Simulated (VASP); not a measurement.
# As in VASP: a series of runs, part 2 of 2

VASP 6.6.1. Earlier steps stand in the parts before.

### Step 4. Single point, r2SCAN (strain -1.0%)

The input, POSCAR:

```
As
1.0
    4.7592707955      0.0000000000      0.0000000000
    0.0000000000      3.5975600743      0.0000000000
    0.0000000000      0.0000000000     28.2703730404
As
4
Direct
    0.0739131943      0.0000000000      0.3778726487
    0.4260868057      0.5000000000      0.3778726487
    0.5739131943      0.5000000000      0.2942090381
    0.9260868057      0.0000000000      0.2942090381
```

The input, INCAR.step1:

```
SYSTEM = As
ALGO = Normal
DIPOL = 0.5 0.5 0.336
EDIFF = 1E-4
ENCUT = 520
GGA = PE
IDIPOL = 3
ISMEAR = 0
LASPH = .True.
LCHARG = .False.
LDIPOL = .True.
LREAL = .False.
LWAVE = .True.
NBANDS = 18
NELM = 100
PREC = Accurate
SIGMA = 0.01
```

The input, INCAR.step2:

```
SYSTEM = As
ALGO = Normal
DIPOL = 0.5 0.5 0.336
EDIFF = 1E-7
ENCUT = 520
IDIPOL = 3
ISIF = 2
ISMEAR = 0
ISTART = 1
LASPH = .True.
LCHARG = .False.
LDIPOL = .True.
LMIXTAU = .True.
LREAL = .False.
LWAVE = .False.
METAGGA = R2SCAN
NBANDS = 18
NELM = 100
PREC = Accurate
SIGMA = 0.01
```

The input, KPOINTS:

```
k-points
0
Gamma
  6 8 1
  0 0 0
```

Potentials or basis: VASP PAW PBE potentials, release 64 (As).

The run is started by

```sh
$ cat potpaw_PBE.64/As/POTCAR > POTCAR
$ cp INCAR.step1 INCAR
$ mpirun -np 1 vasp_std > vasp.out
$ cp INCAR.step2 INCAR
$ mpirun -np 1 vasp_std > vasp.out
```

OUTCAR:

```text
SYSTEM = As
   EDIFF = 1E-7
   ENCUT = 520
   ISIF = 2
   ISMEAR = 0
   ISTART = 1
   LASPH = .True.
   LREAL = .False.
   METAGGA = R2SCAN
   NELM = 100
   PREC = Accurate

 ion  position               nearest neighbor table
   1  0.074  0.000  0.378-   2 2.46   2 2.46   4 2.47
   2  0.426  0.500  0.378-   1 2.46   1 2.46   3 2.47
   3  0.574  0.500  0.294-   4 2.46   4 2.46   2 2.47
   4  0.926  0.000  0.294-   3 2.46   3 2.46   1 2.47

  LATTYP: Found a simple orthorhombic cell.
 ALAT       =     3.5975600743
[... 620 lines left out ...]
  --------------------------------------------------------------------------------------
  -------------------------------------------------------------------------------------
  Total        0.6435651      1.0182159      0.0896606      0.0000000      0.0000000      0.0000000
  in kB        2.1302130      3.3703145      0.2967783      0.0000000      0.0000000      0.0000000
  external PRESSURE =       1.9324353 kB  Pullay stress =       0.0000000 kB

 VOLUME and BASIS-vectors are now :
 -----------------------------------------------------------------------------
  energy-cutoff  :      520.00
  volume of cell :      484.04
      direct lattice vectors                 reciprocal lattice vectors
     4.759270795  0.000000000  0.000000000     0.210116222  0.000000000  0.000000000
     0.000000000  3.597560074  0.000000000     0.000000000  0.277966171  0.000000000
     0.000000000  0.000000000 28.270373040     0.000000000  0.000000000  0.035372720

 POSITION                                       TOTAL-FORCE (eV/Angst)
 -----------------------------------------------------------------------------------
      0.35177      0.00000     10.68260        -0.032627      0.000000      0.020481
      2.02786      1.79878     10.68260         0.032627     -0.000000      0.020481
      2.73141      1.79878      8.31740        -0.032627      0.000000     -0.020481
      4.40750      0.00000      8.31740         0.032627     -0.000000     -0.020481
 -----------------------------------------------------------------------------------
    total drift:                               -0.000000      0.000000     -0.000033

  FREE ENERGIE OF THE ION-ELECTRON SYSTEM (eV)
  ---------------------------------------------------
  free  energy   TOTEN  =       -58.6273772539 eV

  energy  without entropy=      -58.6273772539  energy(sigma->0) =      -58.62737725

 vacuum level on the upper side and lower side of the slab         1.693         1.693
```

OUTCAR.step1:

```text
SYSTEM = As
   EDIFF = 1E-4
   ENCUT = 520
   GGA = PE
   ISMEAR = 0
   LASPH = .True.
   LREAL = .False.
   NELM = 100
[... 649 lines left out ...]
      2.73141      1.79878      8.31740        -0.331289      0.000000     -0.263130
      4.40750      0.00000      8.31740         0.331289     -0.000000     -0.263130
 -----------------------------------------------------------------------------------
    total drift:                               -0.000000      0.000000     -0.000094

  FREE ENERGIE OF THE ION-ELECTRON SYSTEM (eV)
  ---------------------------------------------------
  free  energy   TOTEN  =       -18.4702759175 eV

  energy  without entropy=      -18.4702759175  energy(sigma->0) =      -18.47027592

 vacuum level on the upper side and lower side of the slab         1.696         1.696
```

OSZICAR.step1:

```text
N       E                     dE             d eps       ncg     rms          rms(c)
DAV:   1     0.138869177793E+03    0.13887E+03   -0.55473E+03   720   0.731E+02
DAV:   2     0.369485511264E+00   -0.13850E+03   -0.13046E+03  1158   0.130E+02
DAV:   3    -0.181305032738E+02   -0.18500E+02   -0.18400E+02   986   0.567E+01
DAV:   4    -0.185914926392E+02   -0.46099E+00   -0.46015E+00   928   0.111E+01
DAV:   5    -0.186011614715E+02   -0.96688E-02   -0.96585E-02  1032   0.154E+00    0.499E+00
DAV:   6    -0.185219322683E+02    0.79229E-01   -0.39609E-02   934   0.986E-01    0.295E+00
DAV:   7    -0.184729795805E+02    0.48953E-01   -0.81489E-02   896   0.137E+00    0.171E-01
DAV:   8    -0.184714662002E+02    0.15134E-02   -0.36389E-03   952   0.292E-01    0.895E-02
DAV:   9    -0.184705526198E+02    0.91358E-03   -0.81141E-04   962   0.129E-01    0.389E-02
DAV:  10    -0.184702736449E+02    0.27897E-03   -0.19181E-04   804   0.587E-02    0.210E-02
DAV:  11    -0.184702759175E+02   -0.22725E-05   -0.23359E-04   718   0.553E-02
   1 F= -.18470276E+02 E0= -.18470276E+02  d E =-.555453E-30
```

Run time: 28 min. Hardware: 1 thread of Intel Xeon 8259CL, shared host; peak memory 0.58 GiB.

What came out:

```
Free energy            : -58.6274 eV
Largest force          : 0.039 eV/Å
Band gap on the k mesh : 1.02 eV
```

Forces on the atoms (eV/Å):
```
As  -0.033  0.000  0.020
As   0.033  0.000  0.020
As  -0.033  0.000 -0.020
As   0.033  0.000 -0.020
```

Levels at points of the mesh, in eV from the valence-band top:
```
           k point  band 7  band 8  band 9  band 10  band 11  band 12  band 13  band 14
(0.00, 0.00, 0.00)   -2.75   -1.60   -1.12     0.00     1.02     2.52     2.99     3.59
(0.50, 0.00, 0.00)   -1.80   -1.80   -0.69    -0.69     1.99     1.99     3.42     3.42
(0.00, 0.50, 0.00)   -2.46   -2.46   -1.82    -1.82     1.52     1.52     2.23     2.23
(0.50, 0.50, 0.00)   -4.17   -4.17   -1.33    -1.33     2.88     2.88     4.58     4.58
```

Caveat: the cell differs from its parent crystal (strain -1.0%); the PAW data sets were made with another functional, which shifts forces and pressure a little.

### Step 5. Single point, r2SCAN (uniaxial y strain -0.5%)

The input, POSCAR:

```
As
1.0
    4.8073442379      0.0000000000      0.0000000000
    0.0000000000      3.6157295696      0.0000000000
    0.0000000000      0.0000000000     28.2703730404
As
4
Direct
    0.0757352366      0.0000000000      0.3777643827
    0.4242647634      0.5000000000      0.3777643827
    0.5757352366      0.5000000000      0.2943173041
    0.9242647634      0.0000000000      0.2943173041
```

The input, INCAR.step1:

```
SYSTEM = As
PREC     = Accurate       ! precision mode
ENCUT    = 520            ! plane-wave cutoff, eV
ISMEAR   = 0              ! smearing method
SIGMA    = 0.01           ! smearing width, eV
LREAL    = .FALSE.        ! projectors in reciprocal space
LASPH    = .TRUE.         ! aspherical terms in the spheres
NELM     = 60             ! most SCF steps
LDIPOL   = .TRUE.       
IDIPOL   = 3            
DIPOL    = 0.5 0.5 0.336
NBANDS   = 18             ! bands
GGA      = PE             ! functional
ALGO     = Normal         ! electronic algorithm
EDIFF    = 1E-4           ! SCF threshold, eV
LWAVE    = .TRUE.         ! write WAVECAR
LCHARG   = .FALSE.        ! write CHGCAR
```

The input, INCAR.step2:

```
SYSTEM = As
PREC     = Accurate       ! precision mode
ENCUT    = 520            ! plane-wave cutoff, eV
EDIFF    = 1E-6           ! SCF threshold, eV
ISMEAR   = 0              ! smearing method
SIGMA    = 0.01           ! smearing width, eV
LREAL    = .FALSE.        ! projectors in reciprocal space
LASPH    = .TRUE.         ! aspherical terms in the spheres
NELM     = 60             ! most SCF steps
ALGO     = Normal         ! electronic algorithm
ISIF     = 2              ! what is computed and relaxed
LWAVE    = .FALSE.        ! write WAVECAR
LCHARG   = .TRUE.         ! write CHGCAR
LDIPOL   = .TRUE.       
IDIPOL   = 3            
DIPOL    = 0.5 0.5 0.336
METAGGA  = R2SCAN         ! meta-GGA
LMIXTAU  = .TRUE.       
LELF     = .TRUE.         ! ELF
LVHAR    = .TRUE.       
LVACPOTAV= .TRUE.       
NBANDS   = 18             ! bands
ISTART   = 1
```

The input, KPOINTS:

```
Automatic mesh
0
G
  6 8 1
  0 0 0
```

The run is started by

```sh
$ cat potpaw_PBE.64/As/POTCAR > POTCAR
$ cp INCAR.step1 INCAR
$ mpirun -np 1 vasp_std > vasp.out
$ cp INCAR.step2 INCAR
$ mpirun -np 1 vasp_std > vasp.out
```

Wall time 24 min (1 thread of Intel Xeon 8259CL, shared host); peak memory 0.59 GiB.

Results (log left out):

| Property | Result |
| --- | --- |
| Free energy | -58.6341 eV |
| Largest force | 0.033 eV/Å |
| Band gap on the k mesh | 1.10 eV |

Forces on the atoms (eV/Å):
```
As  -0.027  0.000  0.019
As   0.027  0.000  0.019
As  -0.027  0.000 -0.019
As   0.027  0.000 -0.019
```

Levels at points of the mesh, in eV from the valence-band top:
| k point | band 7 | band 8 | band 9 | band 10 | band 11 | band 12 | band 13 | band 14 |
| --- | --- | --- | --- | --- | --- | --- | --- | --- |
| (0.00, 0.00, 0.00) | -2.74 | -1.50 | -1.12 | 0.00 | 1.10 | 2.47 | 2.89 | 3.51 |
| (0.50, 0.00, 0.00) | -1.83 | -1.83 | -0.74 | -0.74 | 1.94 | 1.94 | 3.47 | 3.47 |
| (0.00, 0.50, 0.00) | -2.44 | -2.44 | -1.78 | -1.78 | 1.54 | 1.54 | 2.30 | 2.30 |
| (0.50, 0.50, 0.00) | -4.11 | -4.11 | -1.26 | -1.26 | 2.88 | 2.88 | 4.48 | 4.48 |

Caveat: the cell differs from its parent crystal (uniaxial y strain -0.5%); the PAW data sets were made with another functional, which shifts forces and pressure a little.

### Step 6. Single point, r2SCAN

This run uses another cell than the first one.

The input, POSCAR:

```
As
1.0
    4.8073442379      0.0000000000      0.0000000000
    0.0000000000      3.6338990649      0.0000000000
    0.0000000000      0.0000000000     28.2703730404
As
4
Direct
    0.0760355964      0.0000000000      0.3777315128
    0.4239644036      0.5000000000      0.3777315128
    0.5760355964      0.5000000000      0.2943501740
    0.9239644036      0.0000000000      0.2943501740
```

INCAR.step1 is that of step 5.

Changes to INCAR.step2 since step 5:

```diff
@@ -12,3 +12,3 @@
 LWAVE    = .FALSE.        ! write WAVECAR
-LCHARG   = .TRUE.         ! write CHGCAR
+LCHARG   = .FALSE.        ! write CHGCAR
 LDIPOL   = .TRUE.       
@@ -18,5 +18,2 @@
 LMIXTAU  = .TRUE.       
-LELF     = .TRUE.         ! ELF
-LVHAR    = .TRUE.       
-LVACPOTAV= .TRUE.       
 NBANDS   = 18             ! bands
```

KPOINTS is that of step 5.

Potentials or basis: VASP PAW PBE potentials, release 64 (As).

The run is started by

```sh
$ cat potpaw_PBE.64/As/POTCAR > POTCAR
$ cp INCAR.step1 INCAR
$ mpirun -np 1 vasp_std > vasp.out
$ cp INCAR.step2 INCAR
$ mpirun -np 1 vasp_std > vasp.out
```

Wall time 25 min (1 thread of Intel Xeon 8259CL, shared host); peak memory 0.59 GiB.

The run converged. Its results:

- Free energy: -58.6346 eV
- Largest force: 0.036 eV/Å
- Band gap on the k mesh: 1.13 eV

Forces in eV/Å, atoms in the order of the input:
```
As  -0.028  0.000  0.022
As   0.028  0.000  0.022
As  -0.028  0.000 -0.022
As   0.028  0.000 -0.022
```

Levels at points of the mesh, in eV from the valence-band top:
```csv
k point,band 6,band 7,band 8,band 9,band 10,band 11,band 12,band 13,band 14,band 15
"(0.00, 0.00, 0.00)",-3.80,-2.79,-1.46,-1.16,0.00,1.13,2.41,2.82,3.47,4.84
"(0.50, 0.00, 0.00)",-2.74,-1.87,-1.87,-0.75,-0.75,1.89,1.89,3.49,3.49,3.52
"(0.00, 0.50, 0.00)",-3.91,-2.43,-2.43,-1.77,-1.77,1.55,1.55,2.32,2.32,3.68
"(0.50, 0.50, 0.00)",-4.58,-4.09,-4.09,-1.25,-1.25,2.88,2.88,4.48,4.48,6.26
```

Caveat: the PAW data sets were made with another functional, which shifts forces and pressure a little.

### Step 7. The runs side by side

```tsv
level	potentials or basis	cell	cutoff (eV)	smearing	gap on the mesh (eV)	largest force (eV/Å)
PBE	VASP PAW PBE potentials, release 64 (As_d)	a = 4.687, b = 3.543, c = 28.270 Å, 4 atoms, atomic positions A	400	fermi-dirac 0.02 eV	0.65	0.39
r2SCAN	VASP PAW PBE potentials, release 64 (As)	a = 4.687, b = 3.634, c = 28.270 Å, 4 atoms, atomic positions B	520	gaussian 0.01 eV	0.99	0.04
r2SCAN	VASP PAW PBE potentials, release 64 (As)	a = 4.759, b = 3.598, c = 28.270 Å, 4 atoms, atomic positions C	520	gaussian 0.01 eV	1.02	0.04
r2SCAN	VASP PAW PBE potentials, release 64 (As)	a = 4.807, b = 3.616, c = 28.270 Å, 4 atoms, atomic positions D	520	gaussian 0.01 eV	1.10	0.03
r2SCAN	VASP PAW PBE potentials, release 64 (As)	a = 4.807, b = 3.634, c = 28.270 Å, 4 atoms, atomic positions E	520	gaussian 0.01 eV	1.13	0.04
```

Alike in all rows: task single point; no spin polarisation; k mesh 6 × 8 × 1.

Caveats: the PAW data sets were made with another functional, which shifts forces and pressure a little (at least some runs).

Absolute energies hang on the potentials; compare differences alone.
